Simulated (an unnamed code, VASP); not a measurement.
# ScSbSe3: VASP beside the unnamed code

INCAR

```
ALGO = Normal
EDIFF = 1E-6
ENCUT = 520
GGA = PE
ISIF = 2
ISMEAR = 0
LASPH = T
LCHARG = T
LELF = T
LREAL = F
LVHAR = T
LWAVE = F
NBANDS = 25
NELM = 80
PREC = Accurate
SIGMA = 0.1
```

KPOINTS

```
k-points
0
Gamma
  4 4 2
```

Contents of POSCAR:

```
ScSbSe3
1.0
    4.4744707000      0.0000000000      0.0000000000
    0.0000000000      4.4744707000      0.0000000000
    0.0000000000      0.0000000000      7.4894321800
Sc Sb Se
1 1 3
Direct
    0.5000000000      0.5000000000      0.0000000000
    0.0000000000      0.0000000000      0.0000000000
    0.0000000000      0.0000000000      0.2777823400
    0.0000000000      0.0000000000      0.7222176600
    0.5000000000      0.5000000000      0.5000000000
```

Input for the unnamed code:

```yaml
crystal:
  lattice:
    - [4.4744707, 0.0, 0.0]
    - [0.0, 4.4744707, 0.0]
    - [0.0, 0.0, 7.48943218]
  atoms:
    - { symbol: Sc, position: [0.5, 0.5, 0.0] }
    - { symbol: Sb, position: [0.0, 0.0, 0.0] }
    - { symbol: Se, position: [0.0, 0.0, 0.27778234] }
    - { symbol: Se, position: [0.0, 0.0, 0.72221766] }
    - { symbol: Se, position: [0.5, 0.5, 0.5] }
basis:
  ecutwfc: 420
kpoints:
  mp_grid: { grid: [4, 4, 2] }
hamiltonian:
  xc: pbe
scf:
  occupations: { method: gaussian, width: 0.1 }
  lower_state_search: "off"
output:
  forces: true
  stress: true
  eigenvalues: true
```

Alike in both runs: task single point; functional PBE; k mesh 4 × 4 × 2; occupations gaussian, width 0.1 eV; no spin polarisation.

```csv
,VASP,unnamed code
version,VASP 6.6.1,unnamed code
potentials or method,"VASP PAW PBE potentials, release 64 (Sc_sv, Sb, Se)","scalar-relativistic, plane waves, PAW"
plane-wave cutoff (eV),520,420
valence electrons in the cell,34,74
```

The unnamed code gave:

```
gap on the k mesh at the Fermi level (eV)                     : none
pressure (GPa)                                                : 12.8
traceless stress, the component that is largest in VASP (GPa) : 32.62
rms of the force components (eV/Å)                            : 4.223
```

Problem. Estimate VASP's values.

Solution. gap on the k mesh at the Fermi level (eV): none; pressure (GPa): 13.3; traceless stress, the component that is largest in VASP (GPa): 33.34; rms of the force components (eV/Å): 4.320.

Atom by atom the forces differ by 0.097 eV/Å (rms over components). A gap of «none» marks a metal or a gap that the smearing closes. With one functional, cell and mesh, what is left measures potentials, basis and numerics. VASP's potentials hold 34 valence electrons a cell and the unnamed code's 74, so a difference there can come from the potentials and not from the codes.

The k mesh is coarse, so the values compare programs but aren't converged. Spin-orbit coupling is off throughout.

Time and hardware:

- unnamed code: 6.2 s of wall time on 1 thread of an Arm Neoverse V1, started by `dft run input.yaml --threads 1 --pin off --max-ram 2560MiB --backend cpu --events-out ev --progress --plain --runs-dir out`.

Each time is that of a single run on a host shared with other jobs, which can slow it. A time includes anything else that the run computed. The unnamed code was a development build.
